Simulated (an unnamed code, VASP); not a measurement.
## Two plane-wave programs on KGe3Pb

INCAR

```
SYSTEM = KGe3Pb
  ALGO = Normal
  EDIFF = 1E-6
  ENCUT = 520
  GGA = PE
  ISIF = 2
  ISMEAR = 0
  LASPH = .TRUE.
  LCHARG = .FALSE.
  LREAL = .FALSE.
  LWAVE = .FALSE.
  NBANDS = 76
  NELM = 60
  PREC = Accurate
  SIGMA = 0.1
```

The input KPOINTS:

```
k-points
0
G
  3 3 4
  0 0 0
```

The input POSCAR:

```
KGe3Pb
1.0
    6.9217202629      0.0000000000      0.0000000000
   -3.4608601315      5.9943855856      0.0000000000
    0.0000000000      0.0000000000      5.9135833863
K Ge Pb
2 6 2
Direct
    0.3333333333      0.6666666667      0.7500000000
    0.6666666667      0.3333333333      0.2500000000
    0.1460000000      0.2919999999      0.2500000000
    0.8540000000      0.1460000000      0.7500000000
    0.8540000000      0.7080000001      0.7500000000
    0.1460000000      0.8540000000      0.2500000000
    0.7080000001      0.8540000000      0.2500000000
    0.2919999999      0.1460000000      0.7500000000
    0.0000000000      0.0000000000      0.5000000000
    0.0000000000      0.0000000000      0.0000000000
```

Input for the unnamed code:

```yaml
crystal:
  lattice:
    - [6.9217202629, 0.0, 0.0]
    - [-3.4608601315, 5.9943855856, 0.0]
    - [0.0, 0.0, 5.9135833863]
  atoms:
    - { symbol: K, position: [0.3333333333, 0.6666666667, 0.75] }
    - { symbol: K, position: [0.6666666667, 0.3333333333, 0.25] }
    - { symbol: Ge, position: [0.146, 0.2919999999, 0.25] }
    - { symbol: Ge, position: [0.854, 0.146, 0.75] }
    - { symbol: Ge, position: [0.854, 0.7080000001, 0.75] }
    - { symbol: Ge, position: [0.146, 0.854, 0.25] }
    - { symbol: Ge, position: [0.7080000001, 0.854, 0.25] }
    - { symbol: Ge, position: [0.2919999999, 0.146, 0.75] }
    - { symbol: Pb, position: [0.0, 0.0, 0.5] }
    - { symbol: Pb, position: [0.0, 0.0, 0.0] }
basis:
  ecutwfc: 420
kpoints:
  mp_grid: { grid: [3, 3, 4] }
hamiltonian:
  xc: pbe
scf:
  occupations: { method: gaussian, width: 0.1 }
  lower_state_search: "off"
output:
  forces: true
  stress: true
  eigenvalues: true
```

Alike in both runs: task single point; functional PBE; k mesh 3 × 3 × 4; occupations gaussian, width 0.1 eV; no spin polarisation.

|  | VASP | unnamed code |
| --- | --- | --- |
| version | VASP 6.6.1 | unnamed code |
| potentials or method | VASP PAW PBE potentials, release 64 (K_sv, Ge_d, Pb_d) | scalar-relativistic, plane waves, PAW |
| plane-wave cutoff (eV) | 520 | 420 |
| valence electrons in the cell | 130 | 130 |

```csv
,VASP,unnamed code,unnamed code less VASP
gap on the k mesh at the Fermi level (eV),none,none,-
rms of the force components (eV/Å),4.370,4.358,-0.0116
```

Atom by atom the forces differ by 0.012 eV/Å (rms over components). A gap of «none» marks a metal or a gap that the smearing closes.

Neither program's run includes spin-orbit coupling.

How long it took:

|  | unnamed code | VASP |
| --- | --- | --- |
| wall time | 14 s | not given |
| run on | 1 thread | 1 core |
| processor | Arm Neoverse V1 | Intel Xeon Platinum 8259CL (Skylake/Cascade Lake) |
| launch command | `dft run input.yaml --threads 1 --pin off --max-ram 2560MiB --backend cpu --events-out ev --progress --plain --runs-dir out` | `mpirun -np 1 vasp_std > vasp.out` |

Each time is that of a single run on a shared host, so it is rough. A time includes anything else that the run computed. The unnamed code was a development build. These times show the scale of the cost.
